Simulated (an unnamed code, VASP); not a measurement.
## Ca2C: VASP beside the unnamed code

Contents of POSCAR:

```
Ca2C
1.0
    0.0000000000      3.1285803947      3.1285803947
    3.1285803947      0.0000000000      3.1285803947
    3.1285803947      3.1285803947      0.0000000000
C Ca
1 2
Direct
    0.0000000000      0.0000000000      0.0000000000
    0.2500000000      0.2500000000      0.2500000000
    0.7500000000      0.7500000000      0.7500000000
```

The input INCAR.step1:

```
SYSTEM = Ca2C
  PREC = Accurate
  ENCUT = 520
  EDIFF = 1E-5
  ISMEAR = 0
  SIGMA = 0.01
  LREAL = .FALSE.
  LASPH = .TRUE.
  NELM = 120
  ALGO = Normal
  ISIF = 2
  LWAVE = .TRUE.
  LCHARG = .FALSE.
  GGA = PE
  NBANDS = 19
  GGA_COMPAT = .FALSE.
```

File INCAR.step2:

```
SYSTEM = Ca2C
  PREC = Accurate
  ENCUT = 520
  EDIFF = 1E-6
  ISMEAR = 0
  SIGMA = 0.01
  LREAL = .FALSE.
  LASPH = .TRUE.
  NELM = 120
  ALGO = Normal
  ISIF = 2
  LWAVE = .FALSE.
  LCHARG = .FALSE.
  GGA = PE
  LHFCALC = .TRUE.
  AEXX = 0.1
  HFSCREEN = 0.1
  PRECFOCK = Normal
  ISTART = 1
  NBANDS = 19
  GGA_COMPAT = .FALSE.
```

The input KPOINTS:

```
regular mesh
0
G
  4 4 4
  0 0 0
```

Input for the unnamed code:

```yaml
crystal:
  lattice:
    - [0.0, 3.1285803947, 3.1285803947]
    - [3.1285803947, 0.0, 3.1285803947]
    - [3.1285803947, 3.1285803947, 0.0]
  atoms:
    - { symbol: C, position: [0.0, 0.0, 0.0] }
    - { symbol: Ca, position: [0.25, 0.25, 0.25] }
    - { symbol: Ca, position: [0.75, 0.75, 0.75] }
kpoints:
  mp_grid: { grid: [4, 4, 4] }
hamiltonian:
  xc: { exchange: pbe, correlation: pbe, exx: { coeff: 0.1, omega: 0.1 } }
scf:
  occupations: { method: fixed }
  n_extra_bands: 4
output:
  forces: true
  stress: true
  eigenvalues: true
```

Alike in both runs: task single point; functional PBE-based screened hybrid with a share of 0.1 of exact exchange and HFSCREEN = 0.1; k mesh 4 × 4 × 4; no spin polarisation.

```csv
,VASP,unnamed code
version,VASP 6.6.1,unnamed code
potentials or method,"VASP PAW PBE potentials, release 64 (C, Ca_sv)",plane waves
plane-wave cutoff (eV),520,420
occupations,"gaussian, width 0.01 eV",fixed
valence electrons in the cell,24,24
```

The unnamed code gave:

- gap on the k mesh at the Fermi level (eV): 0.55
- pressure (GPa): 0.5

Problem. Estimate VASP's values.

Solution. gap on the k mesh at the Fermi level (eV): 0.55; pressure (GPa): 0.7.

VASP's potentials were made for PBE, not for PBE-based screened hybrid. The unnamed code's warnings: stress exchange threshold loose, stress scf threshold loose.

The k mesh is coarse, so the values compare programs but aren't converged.

Cost of the runs:

|  | VASP | unnamed code |
| --- | --- | --- |
| wall time | not given | 7 s |
| run on | 1 core | 4 threads |
| processor | AMD EPYC 7R43 (Zen 3) | Arm Neoverse N1 |
| launch command | `mpirun -np 1 vasp_std > vasp.out` | `dft run input.yaml --threads 4 --pin off --max-ram 3686MiB --backend cpu --events-out ev --progress --plain --runs-dir out` |

Each run was timed once on a shared host, so it is rough. A run may also have computed things that aren't shown. The unnamed code was a development build. These times show the scale of the cost.
